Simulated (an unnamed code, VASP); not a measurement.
One calculation of Al3Cu, two programs

INCAR

```
  PREC = Accurate
  ENCUT = 520
  EDIFF = 1E-6
  ISMEAR = 0
  SIGMA = 0.1
  LREAL = False
  LASPH = True
  NELM = 80
  ALGO = Fast
  ISIF = 2
  LWAVE = False
  LCHARG = False
  GGA = PS
  NBANDS = 18
```

KPOINTS

```
Automatic mesh
0
Gamma
  6 6 6
```

The input POSCAR:

```
Al3Cu
1.0
    3.8687943887     -0.0221393567     -0.0087373263
   -0.0221393567      3.9265649210     -0.0449389254
   -0.0087373263     -0.0449389254      3.9340516021
Al Cu
3 1
Direct
    0.0125637624      0.5008512595      0.4883486808
    0.4677572800      0.0317699440      0.5258916122
    0.5151490406      0.5124241363     -0.0170429540
    0.0135910931     -0.0192305510      0.0022093981
```

Input for the unnamed code:

```yaml
crystal:
  lattice:
    - [3.8687943887, -0.0221393567, -0.0087373263]
    - [-0.0221393567, 3.926564921, -0.0449389254]
    - [-0.0087373263, -0.0449389254, 3.9340516021]
  atoms:
    - { symbol: Al, position: [0.0125637624, 0.5008512595, 0.4883486808] }
    - { symbol: Al, position: [0.46775728, 0.031769944, 0.5258916122] }
    - { symbol: Al, position: [0.5151490406, 0.5124241363, -0.017042954] }
    - { symbol: Cu, position: [0.0135910931, -0.019230551, 0.0022093981] }
basis:
  ecutwfc: 420
kpoints:
  mp_grid: { grid: [6, 6, 6] }
hamiltonian:
  xc: pbesol
scf:
  occupations: { method: gaussian, width: 0.1 }
output:
  forces: true
  stress: true
  eigenvalues: true
```

Change from the starting cell: kmesh displaced: [6, 6, 6] Gamma-centred.

Alike in both runs: task single point; functional PBEsol; k mesh 6 × 6 × 6; occupations gaussian, width 0.1 eV; no spin polarisation.

```csv
,VASP,unnamed code
version,VASP 6.6.1,unnamed code
potentials or method,"VASP PAW PBE potentials, release 64 (Al, Cu), cutoff 520 eV","scalar-relativistic, plane waves, PAW"
valence electrons in the cell,20,28
```

|  | VASP | unnamed code | unnamed code less VASP |
| --- | --- | --- | --- |
| gap on the k mesh at the Fermi level (eV) | none | none | - |
| pressure (GPa) | 0.3 | 0.2 | -0.11 |
| traceless stress, the component that is largest in VASP (GPa) | -1.03 | -1.02 | +0.005 |
| rms of the force components (eV/Å) | 0.496 | 0.493 | -0.0032 |

VASP's potentials were made for PBE, not for PBEsol. Atom by atom the forces differ by 0.004 eV/Å (rms over components). A gap of «none» marks a metal or a gap that the smearing closes. VASP's potentials hold 20 valence electrons a cell and the unnamed code's 28, so a difference there can come from the potentials and not from the codes.
